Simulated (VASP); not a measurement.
# SrAlO in VASP: a series of runs, part 3 of 3

VASP 6.6.1. Earlier steps stand in the parts before.

## Step 4: Relaxation of cell and atoms, PBE

This run uses another cell than the first one, of 15.56 Å³/atom.

INCAR

```
SYSTEM = SrAlO
  ALGO = Normal
  EDIFF = 1E-6
  EDIFFG = -0.04
  ENCUT = 600
  GGA = PE
  IBRION = 2
  ISIF = 3
  ISMEAR = 0
  LASPH = .True.
  LCHARG = .False.
  LREAL = .False.
  LWAVE = .False.
  NELM = 100
  NSW = 90
  PREC = Accurate
  SIGMA = 0.1
```

KPOINTS

```
k-points
0
Gamma
  6 6 4
  0 0 0
```

POSCAR

```
SrAlO
1.0
    3.7238971000      0.0000000000      0.0000000000
    0.0000000000      3.7238971000      0.0000000000
    0.0000000000      0.0000000000      6.7330480600
Sr Al O
2 2 2
Direct
    0.5000000000      0.0000000000      0.6284949800
    0.0000000000      0.5000000000      0.3715050200
    0.5000000000      0.0000000000      0.1853950000
    0.0000000000      0.5000000000      0.8146050000
    0.5000000000      0.5000000000      0.0000000000
    0.0000000000      0.0000000000      0.0000000000
```

Potentials or basis: VASP PAW PBE potentials, release 64 (Sr_sv, Al, O).

On the command line:

```
$ cat potpaw_PBE.64/Sr_sv/POTCAR potpaw_PBE.64/Al/POTCAR potpaw_PBE.64/O/POTCAR > POTCAR
$ mpirun -np 1 vasp_std > vasp.out
```

OUTCAR:

```text
SYSTEM = SrAlO
   EDIFF = 1E-6
   EDIFFG = -0.04
   ENCUT = 600
   GGA = PE
   IBRION = 2
   ISIF = 3
   ISMEAR = 0
   LASPH = .True.
   LREAL = .False.
   NELM = 100
   NSW = 90
   PREC = Accurate

 ion  position               nearest neighbor table
   1  0.500  0.000  0.628-   4 2.92   4 2.92   4 2.92   4 2.92   3 2.98   5 3.12   6 3.12   6 3.12
                             5 3.12   2 3.15   2 3.15   2 3.15   2 3.15   3 3.75
   2  0.000  0.500  0.372-   3 2.92   3 2.92   3 2.92   3 2.92   4 2.98   6 3.12   6 3.12   5 3.12
                             5 3.12   1 3.15   1 3.15   1 3.15   1 3.15   4 3.75
   3  0.500  0.000  0.185-   5 2.24   6 2.24   5 2.24   6 2.24   2 2.92   2 2.92   2 2.92   2 2.92
                             1 2.98   1 3.75
   4  0.000  0.500  0.815-   5 2.24   6 2.24   6 2.24   5 2.24   1 2.92   1 2.92   1 2.92   1 2.92
                             2 2.98   2 3.75
   5  0.500  0.500  0.000-   3 2.24   4 2.24   3 2.24   4 2.24   1 3.12   1 3.12   2 3.12   2 3.12

   6  0.000  0.000  0.000-   3 2.24   4 2.24   4 2.24   3 2.24   2 3.12   1 3.12   1 3.12   2 3.12

  LATTYP: Found a simple tetragonal cell.
 ALAT       =     3.7238971000
 C/A-ratio  =     1.8080650134

  Lattice vectors:

 A1 = (   3.7238971000,   0.0000000000,   0.0000000000)
 A2 = (   0.0000000000,   3.7238971000,   0.0000000000)
 A3 = (   0.0000000000,   0.0000000000,   6.7330480600)

Analysis of symmetry for initial positions (statically):
=====================================================================
 Subroutine PRICEL returns:
 Original cell was already a primitive cell.

 Routine SETGRP: Setting up the symmetry group for a
 simple tetragonal supercell.

 Subroutine GETGRP returns: Found 16 space group operations
 (whereof  8 operations were pure point group operations)
 out of a pool of 16 trial point group operations.

The static configuration has the point symmetry D_2d.
 The point group associated with its full space group is D_4h.

Analysis of symmetry for dynamics (positions and initial velocities):
=====================================================================
 Subroutine PRICEL returns:
 Original cell was already a primitive cell.

 Routine SETGRP: Setting up the symmetry group for a
 simple tetragonal supercell.

 Subroutine GETGRP returns: Found 16 space group operations
 (whereof  8 operations were pure point group operations)
[... 155 lines left out ...]
 Free energy of the ion-electron system (eV)
  ---------------------------------------------------
  ext. energy  EPLUGINS =         0.00000000
  ---------------------------------------------------
  free energy    TOTEN  =       -24.18962954 eV

  energy without entropy =      -24.17244428  energy(sigma->0) =      -24.18103691

------------------------ aborting loop because EDIFF is reached ----------------------------------------

  FORCE on cell =-STRESS in cart. coord.  units (eV):
  Direction    XX          YY          ZZ          XY          YZ          ZX
  --------------------------------------------------------------------------------------
  -------------------------------------------------------------------------------------
  Total       10.3773103     10.3773103     -0.9530746      0.0000000     -0.0000000      0.0000000
  in kB      178.0690034    178.0690034    -16.3542412      0.0000000     -0.0000000      0.0000000
  external PRESSURE =     113.2612552 kB  Pullay stress =       0.0000000 kB
[... 101 lines left out ...]
  FREE ENERGIE OF THE ION-ELECTRON SYSTEM (eV)
  ---------------------------------------------------
  free  energy   TOTEN  =       -26.8506323275 eV

  energy  without entropy=      -26.8262644918  energy(sigma->0) =      -26.83844841

 E-fermi :   6.5615     XC(G=0): -10.0130

 val. band max:        6.5612876276   @ k =   0.3333   0.1667   0.5000
 cond. band min:       6.5686305271   @ k =   0.0000   0.0000   0.5000
 fundamental gap:      0.0073428995
 Fermi energy:         6.5614706278

 k-point     1 :       0.0000    0.0000    0.0000
  band No.  band energies     occupation
      1     -29.5303      2.00000
      2     -29.4573      2.00000
      3     -16.3747      2.00000
      4     -14.1949      2.00000
      5     -11.8689      2.00000
      6     -11.5936      2.00000
[... 613 lines left out ...]
     22       8.1591      0.00000
     23       8.7978      0.00000

 [... further k-points ...]

[... ionic steps 4 to 19 ...]

--------------------------------------- Ionic step       20  -------------------------------------------

 number of electron      38.0000018 magnetization

------------------------ aborting loop because EDIFF is reached ----------------------------------------
[... 75 lines left out ...]
--------------------------------------- Ionic step       22  -------------------------------------------

 number of electron      38.0000019 magnetization

 Free energy of the ion-electron system (eV)
  ---------------------------------------------------
  ext. energy  EPLUGINS =         0.00000000
  ---------------------------------------------------
  free energy    TOTEN  =       -28.94086937 eV

  energy without entropy =      -28.93634537  energy(sigma->0) =      -28.93860737

 E-fermi :   4.7175     XC(G=0):  -9.1637

 val. band max:        4.7097849383   @ k =   0.3333   0.3333   0.5000
 cond. band min:       4.8744623372   @ k =   0.0000   0.0000   0.5000
 fundamental gap:      0.1646773989
 Fermi energy:         4.7174863731

 k-point     1 :       0.0000    0.0000    0.0000
  band No.  band energies     occupation
      1     -31.4016      2.00000
      2     -31.3855      2.00000
      3     -17.2359      2.00000
      4     -14.9154      2.00000
      5     -13.5379      2.00000
      6     -13.3759      2.00000
[... 648 lines left out ...]
  FREE ENERGIE OF THE ION-ELECTRON SYSTEM (eV)
  ---------------------------------------------------
  free  energy   TOTEN  =       -28.9408693704 eV

  energy  without entropy=      -28.9363453730  energy(sigma->0) =      -28.93860737

 reached required accuracy - stopping structural energy minimisation
```

CONTCAR:

```text
SrAlO
   1.00000000000000
     3.6272428925928177   -0.0000000000000000   -0.0000000000000000
     0.0000000000000000    3.6272428925928177    0.0000000000000000
     0.0000000000000000   -0.0000000000000000    9.5664920638125661
  Sr              Al              O
     2     2     2
Direct
     0.5000000000000000    0.0000000000000000    0.6675259101062522
     0.0000000000000000    0.5000000000000000    0.3324740898937480
     0.5000000000000000    0.0000000000000000    0.0854553537033066
     0.0000000000000000    0.5000000000000000    0.9145446462966934
     0.5000000000000000    0.5000000000000000    0.0000000000000000
     0.0000000000000000    1.0000000000000000    0.0000000000000000

  0.00000000E+00  0.00000000E+00  0.00000000E+00
  0.00000000E+00  0.00000000E+00  0.00000000E+00
  0.00000000E+00  0.00000000E+00  0.00000000E+00
  0.00000000E+00  0.00000000E+00  0.00000000E+00
  0.00000000E+00  0.00000000E+00  0.00000000E+00
  0.00000000E+00  0.00000000E+00  0.00000000E+00
```

Run time: 25 min. Hardware: 1 thread of Intel Xeon 8259CL, shared host; peak memory 0.28 GiB.

Results:

```
Free energy                           : -28.9409 eV
Relaxed volume                        : 20.98 Å³/atom
Relaxed cell                          : a = 3.627 Å, b = 3.627 Å, c = 9.566 Å, α = 90.00°, β = 90.00°, γ = 90.00°
Space group after relaxing (to 0.1 Å) : P4/nmm (No. 129)
Energy gained by relaxing             : 791.9 meV/atom
Ionic steps                           : 22
Pressure after relaxing               : 0.0 GPa
Largest force after relaxing          : 0.027 eV/Å
Band gap on the k mesh                : zero (bands 19 and 20 overlap by 1.41 eV)
```

Forces on the atoms (eV/Å):
```
Sr   0.000  0.000 -0.007
Sr   0.000  0.000  0.007
Al   0.000  0.000 -0.027
Al   0.000  0.000  0.027
O    0.000  0.000  0.000
O    0.000  0.000  0.000
```

Step by step:
| step | energy change (eV) | largest force (eV/Å) | pressure (GPa) | volume (Å³) |
| --- | --- | --- | --- | --- |
| 1 | 0.0000 | 6.0612 | 11.33 | 93.37 |
| 2 | -2.6489 | 0.9664 | -0.62 | 108.76 |
| 3 | -2.6610 | 0.7355 | -0.97 | 109.91 |
| 4 | -2.9331 | 0.4992 | 0.22 | 108.98 |
| 5 | -3.1859 | 0.3593 | 4.17 | 106.96 |
| 6 | -3.1376 | 1.1826 | 17.25 | 101.51 |
| 7 | -3.2612 | 0.5923 | 11.16 | 104.08 |
| 8 | -3.3847 | 0.5551 | 10.94 | 105.11 |
| 9 | -3.7487 | 0.5553 | 10.10 | 108.11 |
| 10 | -4.2476 | 1.1202 | 8.86 | 113.68 |
| 11 | -3.4518 | 3.3878 | 8.21 | 123.16 |
| 12 | -4.2368 | 1.8821 | 8.80 | 116.48 |
| 13 | -4.5105 | 1.2873 | 4.71 | 121.29 |
| 14 | -4.6663 | 0.4570 | -1.37 | 130.26 |
| 15 | -4.6693 | 0.4819 | -0.71 | 129.16 |
| 16 | -4.6833 | 0.4595 | -0.60 | 128.70 |
| 17 | -4.7149 | 0.3887 | -0.26 | 127.31 |
| 18 | -4.7267 | 0.4064 | 0.51 | 124.56 |
| 19 | -4.7307 | 0.2861 | 0.23 | 125.49 |
| 20 | -4.7418 | 0.1993 | 0.18 | 125.53 |
| 21 | -4.7505 | 0.0315 | 0.10 | 125.60 |
| 22 | -4.7512 | 0.0273 | -0.02 | 125.87 |

Final structure:
```yaml
crystal:
  lattice:
    - [3.62724, 0.00000, 0.00000]
    - [0.00000, 3.62724, 0.00000]
    - [0.00000, 0.00000, 9.56649]
  atoms:
    - { symbol: Sr, position: [0.50000, 0.00000, 0.66753] }
    - { symbol: Sr, position: [0.00000, 0.50000, 0.33247] }
    - { symbol: Al, position: [0.50000, 0.00000, 0.08546] }
    - { symbol: Al, position: [0.00000, 0.50000, 0.91454] }
    - { symbol: O, position: [0.50000, 0.50000, 0.00000] }
    - { symbol: O, position: [0.00000, 0.00000, 0.00000] }
```

Caveat: the volume moved by over 15 % at a fixed basis, so the end points are rough.

## Step 5: Single point, PBE

INCAR

```
SYSTEM = SrAlO
  PREC = Accurate
  ENCUT = 520
  EDIFF = 1E-6
  ISMEAR = 0
  SIGMA = 0.2
  LREAL = .False.
  LASPH = .True.
  NELM = 60
  ALGO = Normal
  ISIF = 2
  LWAVE = .False.
  LCHARG = .False.
  GGA = PE
  NBANDS = 50
```

KPOINTS

```
regular mesh
0
Gamma
  6 4 2
  0 0 0
```

POSCAR

```
SrAlO
1.0
    3.5938004315      0.0000000000      0.0000000000
    0.0000000000      7.1876008629      0.0000000000
    0.0000000000      0.0000000000     10.3334374319
Sr Al O
4 4 4
Direct
    0.5000000000      0.0000000000      0.6686968207
    0.5000000000      0.5000000000      0.6686968207
    0.0000000000      0.2500000000      0.3313031793
    0.0000000000      0.7500000000      0.3313031793
    0.5000000000      0.0000000000      0.0799735289
    0.5000000000      0.5000000000      0.0799735289
    0.0000000000      0.2500000000      0.9200264711
    0.0000000000      0.7500000000      0.9200264711
    0.5000000000      0.2500000000      0.0000000000
    0.5000000000      0.7500000000      0.0000000000
    0.0000000000      0.5000000000      0.0000000000
    0.0000000000      1.0000000000      0.0000000000
```

On the command line:

```
$ cat potpaw_PBE.64/Sr_sv/POTCAR potpaw_PBE.64/Al/POTCAR potpaw_PBE.64/O/POTCAR > POTCAR
$ mpirun -np 1 vasp_std > vasp.out
```

Run time: 6.6 min. Hardware: 1 thread of Intel Xeon 8259CL, shared host; peak memory 0.5 GiB.

Results (log left out):

| Property | Result |
| --- | --- |
| Free energy | -58.6646 eV |
| Pressure | 0.0 GPa |
| Largest force | 0.019 eV/Å |
| Band gap on the k mesh | zero (bands 38 and 39 overlap by 0.84 eV) |

Forces in eV/Å, atoms in the order of the input:
```
Sr   0.000  0.000  0.019
Sr   0.000  0.000  0.019
Sr   0.000  0.000 -0.019
Sr   0.000  0.000 -0.019
Al   0.000  0.000  0.010
Al   0.000  0.000  0.010
Al   0.000  0.000 -0.010
Al   0.000  0.000 -0.010
O    0.000  0.000  0.002
O    0.000  0.000  0.002
O    0.000  0.000 -0.002
O    0.000  0.000 -0.002
```

Stress tensor (GPa, compression positive):
```
 0.14  0.00  0.00
 0.00  0.02  0.00
 0.00  0.00 -0.03
```

Levels at points of the mesh, in eV from the Fermi level:
```csv
k point,band 34,band 35,band 36,band 37,band 38,band 39,band 40,band 41,band 42,band 43
"(0.00, 0.00, 0.00)",-2.30,-1.51,-1.35,-1.35,-0.56,-0.56,0.86,0.98,0.98,1.02
"(0.50, 0.00, 0.00)",-1.46,-1.35,-1.35,-0.56,-0.56,0.50,0.50,0.98,0.98,1.24
"(0.00, 0.50, 0.00)",-3.12,-1.63,-1.63,-1.13,-1.13,0.82,0.82,1.18,1.18,1.61
"(0.50, 0.50, 0.00)",-1.31,-1.31,-1.31,0.09,0.09,0.09,0.09,1.02,1.02,1.02
"(0.00, 0.00, 0.50)",-3.22,-1.42,-1.42,-0.48,-0.48,-0.26,-0.17,0.90,1.02,1.02
"(0.50, 0.00, 0.50)",-1.50,-1.42,-1.42,-0.48,-0.48,0.91,0.91,1.02,1.02,1.11
"(0.00, 0.50, 0.50)",-2.83,-2.37,-2.37,-0.45,-0.45,0.51,0.51,1.16,1.16,1.52
"(0.50, 0.50, 0.50)",-1.30,-1.30,-1.30,-0.05,-0.05,-0.05,-0.05,1.29,1.29,1.29
```

## Step 6: Single point, PBE

INCAR

```
SYSTEM = SrAlO
  ALGO = Normal
  EDIFF = 1E-6
  ENCUT = 520
  GGA = PE
  ISIF = 2
  ISMEAR = 0
  LASPH = .True.
  LCHARG = .False.
  LREAL = .False.
  LWAVE = .False.
  NBANDS = 50
  NELM = 100
  PREC = Accurate
  SIGMA = 0.2
```

KPOINTS

```
k-points
0
Gamma
  6 4 2
  0 0 0
```

POSCAR

```
SrAlO
1.0
    3.6046729234     -0.0007469746      0.0007571037
   -0.0018678834      7.1743608505      0.0050438867
    0.0023282152      0.0071237923     10.3237577671
Sr Al O
4 4 4
Direct
    0.5054965000      0.0002412756      0.6691113165
    0.4948581949      0.5002551135      0.6691594033
   -0.0038904848      0.2498120931      0.3309113142
    0.0038545295      0.7498077002      0.3307225631
    0.4999047373      0.0000014800      0.0800585518
    0.5000066676      0.4997459834      0.0801099560
    0.0000540398      0.2501075979      0.9198328641
   -0.0001066026      0.7500631392      0.9200261084
    0.5000292658      0.2500269074     -0.0009265015
    0.4998528823      0.7499926201     -0.0005495058
    0.0000865689      0.4999258503      0.0008289394
   -0.0001462985      1.0000202393      0.0007149906
```

Potentials or basis: VASP PAW PBE potentials, release 64 (Sr_sv, Al, O).

On the command line:

```
$ cat potpaw_PBE.64/Sr_sv/POTCAR potpaw_PBE.64/Al/POTCAR potpaw_PBE.64/O/POTCAR > POTCAR
$ mpirun -np 1 vasp_std > vasp.out
```

It took 7.6 min on 1 thread of Intel Xeon 8259CL, shared host; peak memory 0.52 GiB.

The run converged. Its results:

| Item | Value |
| --- | --- |
| Free energy | -58.6650 eV |
| Pressure | 0.0 GPa |
| Largest force | 0.005 eV/Å |
| Band gap on the k mesh | zero (bands 38 and 39 overlap by 0.83 eV) |

Forces on the atoms (eV/Å):
```
Sr  -0.004 -0.001  0.001
Sr   0.003  0.000  0.000
Sr   0.002  0.000 -0.001
Sr  -0.003  0.000  0.001
Al  -0.001  0.000 -0.004
Al  -0.002  0.000 -0.004
Al   0.001  0.002  0.005
Al   0.003  0.001  0.003
O    0.000 -0.002  0.001
O    0.000  0.000 -0.003
O   -0.001  0.001 -0.001
O    0.001 -0.001  0.001
```

Levels at points of the mesh, in eV from the Fermi level:
| k point | band 34 | band 35 | band 36 | band 37 | band 38 | band 39 | band 40 | band 41 | band 42 | band 43 |
| --- | --- | --- | --- | --- | --- | --- | --- | --- | --- | --- |
| (0.00, 0.00, 0.00) | -2.31 | -1.51 | -1.34 | -1.34 | -0.55 | -0.55 | 0.86 | 0.98 | 0.99 | 1.03 |
| (0.50, 0.00, 0.00) | -1.48 | -1.38 | -1.37 | -0.56 | -0.56 | 0.50 | 0.50 | 0.97 | 0.97 | 1.24 |
| (0.00, 0.50, 0.00) | -3.12 | -1.63 | -1.63 | -1.12 | -1.12 | 0.83 | 0.83 | 1.19 | 1.19 | 1.62 |
| (0.50, 0.50, 0.00) | -1.33 | -1.33 | -1.33 | 0.08 | 0.08 | 0.09 | 0.09 | 1.01 | 1.01 | 1.03 |
| (0.00, 0.00, 0.50) | -3.22 | -1.41 | -1.41 | -0.47 | -0.47 | -0.26 | -0.17 | 0.90 | 1.01 | 1.02 |
| (0.50, 0.00, 0.50) | -1.52 | -1.44 | -1.44 | -0.49 | -0.49 | 0.91 | 0.91 | 1.00 | 1.00 | 1.10 |
| (0.00, 0.50, 0.50) | -2.83 | -2.37 | -2.37 | -0.45 | -0.45 | 0.52 | 0.52 | 1.17 | 1.17 | 1.52 |
| (0.50, 0.50, 0.50) | -1.32 | -1.32 | -1.32 | -0.05 | -0.05 | -0.04 | -0.04 | 1.28 | 1.28 | 1.31 |

## Step 7: Summary

```tsv
task	cell	k mesh	cutoff (eV)	smearing	gap on the mesh (eV)	pressure (GPa)	relaxed volume (Å³/atom)	largest force (eV/Å)
relaxation of cell and atoms	relaxed from a = 3.602, b = 3.602, c = 10.233 Å, 6 atoms, atomic positions A	10 × 10 × 4	600	gaussian 0.1 eV	none	0.0	22.21	0.01
single point	a = 3.594, b = 3.594, c = 10.333 Å, 6 atoms, atomic positions B	10 × 10 × 4	520	gaussian 0.1 eV	none	0.0	-	-
relaxation of cell and atoms	relaxed from a = 3.724, b = 3.724, c = 6.733 Å, 6 atoms, atomic positions C	6 × 6 × 4	600	gaussian 0.1 eV	none	0.0	20.98	0.03
single point	a = 3.594, b = 7.188, c = 10.333 Å, 12 atoms, atomic positions D	6 × 4 × 2	520	gaussian 0.2 eV	none	0.0	-	0.02
single point	a = 3.605, b = 7.174, c = 10.324 Å, angles 89.9, 90.0, 90.0°, 12 atoms, atomic positions E	6 × 4 × 2	520	gaussian 0.2 eV	none	0.0	-	0.01
```

Alike in all rows: level PBE; potentials or basis VASP PAW PBE potentials, release 64 (Sr_sv, Al, O); no spin polarisation.

Caveats: the volume moved by over 15 % at a fixed basis, so the end points are rough (at least some runs).

Absolute energies hang on the potentials; compare differences alone.
